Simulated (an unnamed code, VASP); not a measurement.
## AlN: VASP beside the unnamed code

```
CELL_PARAMETERS angstrom
0.00000 2.18869 2.18869
2.18869 0.00000 2.18869
2.18869 2.18869 0.00000
ATOMIC_POSITIONS crystal
Al 0.00000 0.00000 0.00000
N 0.25000 0.25000 0.25000
```

Alike in both runs: functional PBEsol; k mesh 12 × 12 × 12; occupations gaussian, width 0.02 eV; no spin polarisation.

The unnamed code relaxed the structure, and its values are those at the end. VASP's run is a single point on that final structure, the one shown.

|  | VASP | unnamed code |
| --- | --- | --- |
| version | VASP 6.6.1 | unnamed code |
| potentials or method | VASP PAW PBE potentials, release 64 (Al, N) | scalar-relativistic, plane waves, PAW |
| plane-wave cutoff (eV) | 600 | 420 |
| valence electrons in the cell | 8 | 8 |

The unnamed code gave:

```
gap on the k mesh at the Fermi level (eV) : 3.19
least direct gap on the mesh (eV)         : 4.06
pressure (GPa)                            : 0.0
```

Question: What did VASP give for the same quantities?

Answer: gap on the k mesh at the Fermi level (eV): 3.18; least direct gap on the mesh (eV): 4.08; pressure (GPa): -0.1.

VASP's potentials were made for PBE, not for PBEsol, and the unnamed code warns of the same on its side.

How long it took:

|  | VASP | unnamed code |
| --- | --- | --- |
| wall time | not given | 2.3 s |
| run on | 1 core | 4 threads |
| processor | Intel Xeon 8259CL | AMD EPYC 7R43 (Zen 3) |
| launch command | `mpirun -np 1 vasp_std > vasp.out` | `dft run input.yaml --threads 4 --pin off --max-ram 10240MiB --backend cpu --events-out ev --progress --plain --runs-dir out` |

Each run was timed once on a host shared with other jobs, which can slow it. The unnamed code's time covers its whole relaxation, of 4 steps. The unnamed code was a development build.
